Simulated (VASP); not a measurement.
# GaGe7 (a cell with a defect) in VASP: further runs

The runs below take GaGe7 (a cell with a defect) through single point, with PBE.

Everything below comes from runs of VASP 6.6.1. Logs are shortened: lines on timing, memory, paths and dates and some standing lists are left out, and cuts for length are marked.

**1. The cell of the first run**

The cell holds a defect, 8 atoms: a = 5.761 Å, b = 5.761 Å, c = 5.761 Å, α = 90.00°, β = 90.00°, γ = 90.00°.

**2. Single point, PBE**

File INCAR:

```
PREC = Accurate
ENCUT = 410
EDIFF = 1E-6
ISMEAR = 0
SIGMA = 0.1
LREAL = F
LASPH = T
NELM = 120
ALGO = Normal
ISIF = 2
LWAVE = F
LCHARG = F
GGA = PE
NBANDS = 66
GGA_COMPAT = F
```

File KPOINTS:

```
Automatic mesh
0
Gamma
  5 5 5
  0.5 0.5 0.5
```

File POSCAR:

```
GaGe7
1.0
    5.7607000000      0.0000000000      0.0000000000
    0.0000000000      5.7607000000      0.0000000000
    0.0000000000      0.0000000000      5.7607000000
Ga Ge
1 7
Direct
    0.0007659269     -0.0005743575      0.0042195761
   -0.0004376068      0.5001902717      0.5027470292
    0.4984216633     -0.0010270222      0.5003256605
    0.4994273787      0.4979294797     -0.0003556452
    0.2493771088      0.2510475664      0.2471100933
    0.2487845591      0.7519986998      0.7532241412
    0.7473767432      0.2511193909      0.7482977626
    0.7485125885      0.7484865048      0.2492665684
```

Potentials or basis: VASP PAW PBE potentials, release 64 (Ga_d, Ge_d).

Launch:

```sh
$ cat potpaw_PBE.64/Ga_d/POTCAR potpaw_PBE.64/Ge_d/POTCAR > POTCAR
$ mpirun -np 1 vasp_std > vasp.out
```

OUTCAR:

```text
PREC = Accurate
   ENCUT = 410
   EDIFF = 1E-6
   ISMEAR = 0
   LREAL = F
   LASPH = T
   NELM = 120
   ISIF = 2
   GGA = PE

 ion  position               nearest neighbor table
   1  0.001  0.999  0.004-   5 2.47   6 2.48   8 2.49   7 2.53
   2  1.000  0.500  0.503-   7 2.48   6 2.50   8 2.50   5 2.51
   3  0.498  0.999  0.500-   7 2.49   6 2.49   8 2.50   5 2.51
   4  0.499  0.498  1.000-   5 2.48   7 2.48   8 2.49   6 2.50
   5  0.249  0.251  0.247-   1 2.47   4 2.48   3 2.51   2 2.51
   6  0.249  0.752  0.753-   1 2.48   3 2.49   4 2.50   2 2.50
   7  0.747  0.251  0.748-   4 2.48   2 2.48   3 2.49   1 2.53
   8  0.749  0.748  0.249-   1 2.49   4 2.49   3 2.50   2 2.50

  LATTYP: Found a simple cubic cell.
 ALAT       =     5.7607000000

  Lattice vectors:

 A1 = (   5.7607000000,   0.0000000000,   0.0000000000)
 A2 = (   0.0000000000,   5.7607000000,   0.0000000000)
 A3 = (   0.0000000000,   0.0000000000,   5.7607000000)

Analysis of symmetry for initial positions (statically):
=====================================================================
 Subroutine PRICEL returns:
 Original cell was already a primitive cell.

 Routine SETGRP: Setting up the symmetry group for a
 simple cubic supercell.

 Subroutine GETGRP returns: Found  1 space group operations
 (whereof  1 operations were pure point group operations)
 out of a pool of 48 trial point group operations.

The static configuration has the point symmetry C_1 .

Analysis of symmetry for dynamics (positions and initial velocities):
=====================================================================
 Subroutine PRICEL returns:
 Original cell was already a primitive cell.

 Routine SETGRP: Setting up the symmetry group for a
 simple cubic supercell.

 Subroutine GETGRP returns: Found  1 space group operations
 (whereof  1 operations were pure point group operations)
 out of a pool of 48 trial point group operations.

The dynamic configuration has the point symmetry C_1 .

 Subroutine INISYM returns: Found  1 space group operations
 (whereof  1 operations are pure point group operations),
 and found     1 'primitive' translations

----------------------------------------------------------------------------------------

                                     Primitive cell

  volume of cell :     191.1727

  direct lattice vectors                    reciprocal lattice vectors
     5.760700000  0.000000000  0.000000000     0.173590015  0.000000000  0.000000000
     0.000000000  5.760700000  0.000000000     0.000000000  0.173590015  0.000000000
     0.000000000  0.000000000  5.760700000     0.000000000  0.000000000  0.173590015

  length of vectors
     5.760700000  5.760700000  5.760700000     0.173590015  0.173590015  0.173590015

  position of ions in fractional coordinates (direct lattice)
     0.000765927  0.999425643  0.004219576
     0.999562393  0.500190272  0.502747029
     0.498421663  0.998972978  0.500325661
     0.499427379  0.497929480  0.999644355
     0.249377109  0.251047566  0.247110093
     0.248784559  0.751998700  0.753224141
     0.747376743  0.251119391  0.748297763
     0.748512588  0.748486505  0.249266568

  ion indices of the primitive-cell ions
   primitive index   ion index
                 1           1
                 2           2
                 3           3
                 4           4
                 5           5
                 6           6
                 7           7
                 8           8

----------------------------------------------------------------------------------------

 KPOINTS: Automatic mesh

Automatic generation of k-mesh.
 Grid dimensions read from file:
 generate k-points for:    5    5    5

 Generating k-lattice:

  Cartesian coordinates                     Fractional coordinates (reciprocal lattice)
     0.034718003  0.000000000  0.000000000     0.200000000  0.000000000  0.000000000
     0.000000000  0.034718003  0.000000000     0.000000000  0.200000000  0.000000000
     0.000000000  0.000000000  0.034718003     0.000000000  0.000000000  0.200000000

  Length of vectors
     0.034718003  0.034718003  0.034718003

  Shift w.r.t. Gamma in fractional coordinates (k-lattice)
     0.500000000  0.500000000  0.500000000

 Subroutine IBZKPT returns following result:
 ===========================================

 Found     63 irreducible k-points:

 Following reciprocal coordinates:
            Coordinates               Weight
  0.100000  0.100000  0.100000      2.000000
 -0.100000  0.100000  0.100000      2.000000
 -0.100000 -0.100000  0.100000      2.000000
  0.100000 -0.100000  0.100000      2.000000
  0.300000  0.100000  0.100000      2.000000
  0.100000  0.300000  0.100000      2.000000
[... 16 lines left out ...]
  0.300000  0.300000  0.100000      2.000000
  0.100000  0.300000  0.300000      2.000000
 [... further k-points ...]
   k-points           NKPTS =     63   k-points in BZ     NKDIM =     63   number of bands    NBANDS=     66
   number of dos      NEDOS =    301   number of ions     NIONS =      8
   total plane-waves  NPLWV =  64000
   dimension x,y,z NGX =    40 NGY =   40 NGZ =   40
   dimension x,y,z NGXF=    80 NGYF=   80 NGZF=   80
   ions per type =               1   7
   NGX,Y,Z   is equivalent  to a cutoff of  11.54, 11.54, 11.54 a.u.
   NGXF,Y,Z  is equivalent  to a cutoff of  23.09, 23.09, 23.09 a.u.
 SYSTEM =  unknown system
   PREC   = accura    normal or accurate (medium, high low for compatibility)
   ISTART =      0    job   : 0-new  1-cont  2-samecut
   ICHARG =      2    charge: 1-file 2-atom 10-const
   ISPIN  =      1    spin polarized calculation?
   LNONCOLLINEAR =      F non collinear calculations
   LSORBIT =      F    spin-orbit coupling
   LASPH  =      T    aspherical Exc in radial PAW
   ENCUT  =  410.0 eV  30.13 Ry    5.49 a.u.   9.51  9.51  9.51*2*pi/ulx,y,z
   NELM   =    120;   NELMIN=  2; NELMDL= -5     # of ELM steps
   EDIFF  = 0.1E-05   stopping-criterion for ELM
   LREAL  =      F    real-space projection
   EDIFFG = 0.1E-04   stopping-criterion for IOM
   NSW    =      0    number of steps for IOM
   IBRION =     -1    ionic relax: 0-MD 1-quasi-New 2-CG
   NFREE  =      0    steps in history (QN), initial steepest desc. (CG)
   ISIF   =      2    stress and relaxation
   ISYM   =      2    0-nonsym 1-usesym 2-fastsym
   POTIM  = 0.5000    time-step for ionic-motion
   TEBEG  =    0.0;   TEEND  =   0.0 temperature during run
   PSTRESS=    0.0 pullay stress
   NELECT =     111.0000    total number of electrons
   NUPDOWN=      -1.0000    fix difference up-down
   EMIN   =  10.00;   EMAX   =-10.00  energy-range for DOS
   EFERMI =   0.00;   METHOD = LEGACY
   ISMEAR =     0;   SIGMA  =   0.10  broadening in eV -4-tet -1-fermi 0-gaus
   EFERMI_NEDOS =   21; number of points for ismear=-14 and -15
   IALGO  =     38    algorithm
   IMIX   =      4    mixing-type and parameters
     AMIX     =   0.40;   BMIX     =  1.00
     AMIX_MAG =   1.60;   BMIX_MAG =  1.00
  volume/ion in A,a.u.               =      23.90       161.26
  Fermi-wavevector in a.u.,A,eV,Ry     =   1.365758  2.580909 25.378895  1.865296
  Thomas-Fermi vector in A             =   2.491959
   LORBIT       =      0    0 simple, 1 ext, 2 COOP (PROOUT), +10 PAW based schemes
   GGA     = PE    functional components
   LHFCALC =     F    Hartree Fock is set to
   AEXX    =    0.0000 exact exchange contribution
   IVDW    =     0    specifies the selected vdW correction
   LEPSILON=     F    determine dielectric tensor
   LRPA    =     F    only Hartree local field effects (RPA)
 non-spin polarized calculation
 Gauss-broadening in eV      SIGMA  =   0.10
  energy-cutoff  :      410.00
  volume of cell :      191.17
 maximum number of plane-waves:      3635
 NGX is ok and might be reduce to    40
   NGX = 19   NGY = 19   NGZ = 19

 number of electron     110.9999822 magnetization

 Free energy of the ion-electron system (eV)
  ---------------------------------------------------
  ext. energy  EPLUGINS =         0.00000000
  ---------------------------------------------------
  free energy    TOTEN  =       -34.24250963 eV

  energy without entropy =      -34.21871361  energy(sigma->0) =      -34.23061162

 E-fermi :   3.6723     XC(G=0):  -9.6666

 val. band max:        3.6715968329   @ k =  -0.1000   0.1000   0.3000
 cond. band min:       3.6734399883   @ k =   0.1000   0.3000   0.1000
 fundamental gap:      0.0018431554
 Fermi energy:         3.6723052066

 k-point     1 :       0.1000    0.1000    0.1000
  band No.  band energies     occupation
      1     -20.5143      2.00000
      2     -20.5112      2.00000
      3     -20.5047      2.00000
      4     -20.5022      2.00000
      5     -20.4938      2.00000
      6     -20.4912      2.00000
[... 58 lines left out ...]
     65       7.4642      0.00000
     66       7.7059      0.00000

 k-point     2 :      -0.1000    0.1000    0.1000
  band No.  band energies     occupation
      1     -20.5159      2.00000
      2     -20.5094      2.00000
      3     -20.5042      2.00000
      4     -20.5028      2.00000
      5     -20.4933      2.00000
      6     -20.4914      2.00000
[... 58 lines left out ...]
     65       7.4785      0.00000
     66       7.6977      0.00000

 k-point     3 :      -0.1000   -0.1000    0.1000
  band No.  band energies     occupation
      1     -20.5148      2.00000
      2     -20.5122      2.00000
      3     -20.5037      2.00000
      4     -20.5016      2.00000
      5     -20.4938      2.00000
      6     -20.4915      2.00000
[... 1438 lines left out ...]
     65       9.0781      0.00000
     66       9.2693      0.00000

 k-point    24 :       0.1000    0.3000    0.3000
  band No.  band energies     occupation
      1     -20.5182      2.00000
      2     -20.5149      2.00000
      3     -20.5073      2.00000
      4     -20.5040      2.00000
      5     -20.4970      2.00000
      6     -20.4888      2.00000
[... 58 lines left out ...]
     65       9.0833      0.00000
     66       9.2527      0.00000

 [... further k-points ...]
[... 5 lines left out ...]
  --------------------------------------------------------------------------------------
  -------------------------------------------------------------------------------------
  Total       -0.0313730     -0.0412094     -0.1789033      0.4154311      0.1952011     -0.2879522
  in kB       -0.2629305     -0.3453670     -1.4993507      3.4816397      1.6359392     -2.4132658
  external PRESSURE =      -0.7025494 kB  Pullay stress =       0.0000000 kB

 VOLUME and BASIS-vectors are now :
 -----------------------------------------------------------------------------
  energy-cutoff  :      410.00
  volume of cell :      191.17
      direct lattice vectors                 reciprocal lattice vectors
     5.760700000  0.000000000  0.000000000     0.173590015  0.000000000  0.000000000
     0.000000000  5.760700000  0.000000000     0.000000000  0.173590015  0.000000000
     0.000000000  0.000000000  5.760700000     0.000000000  0.000000000  0.173590015

 POSITION                                       TOTAL-FORCE (eV/Angst)
 -----------------------------------------------------------------------------------
      0.00441      5.75739      0.02431        -0.147461      0.034481     -0.097321
      5.75818      2.88145      2.89617         0.088613      0.017842     -0.091791
      2.87126      5.75478      2.88223        -0.000732     -0.009825     -0.055717
      2.87705      2.86842      5.75865         0.023445      0.106224      0.016850
      1.43659      1.44621      1.42353        -0.137742     -0.082793      0.120082
      1.43317      4.33204      4.33910        -0.104963      0.045201      0.000355
      4.30541      1.44662      4.31072         0.187699     -0.234400      0.151091
      4.31196      4.31181      1.43595         0.091142      0.123269     -0.043548
 -----------------------------------------------------------------------------------
    total drift:                               -0.007902     -0.001233     -0.001727

  FREE ENERGIE OF THE ION-ELECTRON SYSTEM (eV)
  ---------------------------------------------------
  free  energy   TOTEN  =       -34.2425096277 eV

  energy  without entropy=      -34.2187136070  energy(sigma->0) =      -34.23061162
```

Wall time 9.7 min (1 thread of Intel Xeon 6975P-C, shared host); peak memory 0.52 GiB.

What came out:

```yaml
Free_energy: -34.2425 eV
Pressure: -0.1 GPa
Largest_force: 0.336 eV/Å
```

Forces in eV/Å, atoms in the order of the input:
```
Ga  -0.147  0.034 -0.097
Ge   0.089  0.018 -0.092
Ge  -0.001 -0.010 -0.056
Ge   0.023  0.106  0.017
Ge  -0.138 -0.083  0.120
Ge  -0.105  0.045  0.000
Ge   0.188 -0.234  0.151
Ge   0.091  0.123 -0.044
```

Stress tensor (GPa, compression positive):
```
-0.03  0.35 -0.24
 0.35 -0.03  0.16
-0.24  0.16 -0.15
```

**3. Single point, PBE**

This run uses another cell than the first one, of 23.98 Å³/atom, 1.003 times its volume.

File INCAR:

```
  PREC = Accurate
  ENCUT = 410
  EDIFF = 1E-6
  ISMEAR = 0
  SIGMA = 0.1
  LREAL = F
  LASPH = T
  NELM = 120
  ALGO = Normal
  ISIF = 2
  LWAVE = F
  LCHARG = F
  GGA = PE
  NBANDS = 66
  GGA_COMPAT = F
```

KPOINTS is that of step 2.

File POSCAR:

```
GaGe7
1.0
    5.7607000000      0.0000000000      0.0000000000
    0.0000000000      5.7607000000      0.0000000000
    0.0000000000      0.0000000000      5.7802759315
Ga Ge
1 7
Direct
   -0.0009767450     -0.0000953597      0.0006335584
   -0.0009585141      0.4998996363      0.5006165328
    0.4990191621     -0.0001140298      0.5005917797
    0.4990345315      0.4998912361      0.0005945920
    0.2474065239      0.2482868896      0.2491692609
    0.2473979394      0.7515391841      0.7520439585
    0.7506533790      0.2482560417      0.7520144077
    0.7506520848      0.7515069352      0.2491710962
```

Potentials or basis: VASP PAW PBE potentials, release 64 (Ga_d, Ge_d).

Launch:

```sh
$ cat potpaw_PBE.64/Ga_d/POTCAR potpaw_PBE.64/Ge_d/POTCAR > POTCAR
$ mpirun -np 1 vasp_std > vasp.out
```

Run time: 9.9 min. Hardware: 1 thread of Intel Xeon 6975P-C, shared host; peak memory 0.53 GiB.

Results (log left out):

- Free energy: -34.2552 eV
- Pressure: -0.3 GPa
- Largest force: 0.003 eV/Å

Forces in eV/Å, atoms in the order of the input:
```
Ga   0.001  0.000 -0.001
Ge  -0.001  0.000  0.000
Ge   0.000  0.000  0.000
Ge   0.000  0.000  0.000
Ge   0.001  0.001  0.002
Ge   0.002 -0.002 -0.002
Ge  -0.001  0.001 -0.002
Ge  -0.001 -0.001  0.002
```

Levels at points of the mesh, in eV from the Fermi level:
| k point | band 53 | band 54 | band 55 | band 56 | band 57 | band 58 | band 59 | band 60 |
| --- | --- | --- | --- | --- | --- | --- | --- | --- |
| (0.50, 0.50, 0.50) | -0.60 | -0.03 | 0.00 | 0.00 | 0.80 | 0.81 | 0.81 | 1.83 |

**4. Single point, PBE**

This run uses another cell than the first one, of 23.99 Å³/atom, 1.004 times its volume.

File INCAR:

```
ALGO = Normal
EDIFF = 1E-6
ENCUT = 410
GGA = PE
GGA_COMPAT = F
ISIF = 2
ISMEAR = 0
LASPH = T
LCHARG = T
LELF = T
LREAL = F
LVHAR = T
LWAVE = F
NBANDS = 66
NELM = 120
PREC = Accurate
SIGMA = 0.1
```

KPOINTS is that of step 3.

File POSCAR:

```
GaGe7
1.0
    5.7682236202      0.0000000000      0.0000000000
    0.0000000000      5.7682236202      0.0000000000
    0.0000000000      0.0000000000      5.7682236202
Ga Ge
1 7
Direct
   -0.0009683564     -0.0001008829      0.0006345723
   -0.0009610804      0.4999025578      0.5006128652
    0.4990227534     -0.0001152041      0.5005941520
    0.4990343861      0.4998899709      0.0005890934
    0.2474726769      0.2483548051      0.2490409481
    0.2474588819      0.7514729659      0.7521752599
    0.7505899074      0.2483235421      0.7521487708
    0.7505791928      0.7514427788      0.2490395244
```

Launch:

```sh
$ cat potpaw_PBE.64/Ga_d/POTCAR potpaw_PBE.64/Ge_d/POTCAR > POTCAR
$ mpirun -np 1 vasp_std > vasp.out
```

It took 4.6 min on 1 thread of Intel Xeon Platinum 8559C (Emerald Rapids), shared host; peak memory 0.51 GiB.

Results (log left out):

```yaml
Free_energy: -34.2552 eV
Pressure: -0.4 GPa
Largest_force: 0.004 eV/Å
```

Forces in eV/Å, atoms in the order of the input:
```
Ga   0.001  0.000 -0.001
Ge  -0.001  0.000  0.000
Ge   0.000  0.000  0.000
Ge   0.000  0.000  0.000
Ge   0.002  0.001  0.002
Ge   0.002 -0.002 -0.002
Ge  -0.002  0.002 -0.001
Ge  -0.001 -0.001  0.002
```

Levels at points of the mesh, in eV from the Fermi level:
| k point | band 52 | band 53 | band 54 | band 55 | band 56 | band 57 | band 58 | band 59 | band 60 | band 61 |
| --- | --- | --- | --- | --- | --- | --- | --- | --- | --- | --- |
| (0.50, 0.50, 0.50) | -0.62 | -0.62 | -0.01 | -0.01 | -0.01 | 0.81 | 0.81 | 0.81 | 1.83 | 4.38 |

**5. The runs side by side**

| cell | gap on the mesh (eV) | pressure (GPa) |
| --- | --- | --- |
| a = 5.761 Å, 8 atoms | none | -0.1 |
| a = 5.761, b = 5.761, c = 5.780 Å, 8 atoms | none | -0.3 |
| a = 5.768 Å, 8 atoms | none | -0.4 |

Alike in all rows: task single point; level PBE; potentials or basis VASP PAW PBE potentials, release 64 (Ga_d, Ge_d); no spin polarisation; k mesh 5 × 5 × 5, shifted; cutoff (eV) 410; smearing gaussian 0.1 eV.

Absolute energies hang on the potentials; compare differences alone.
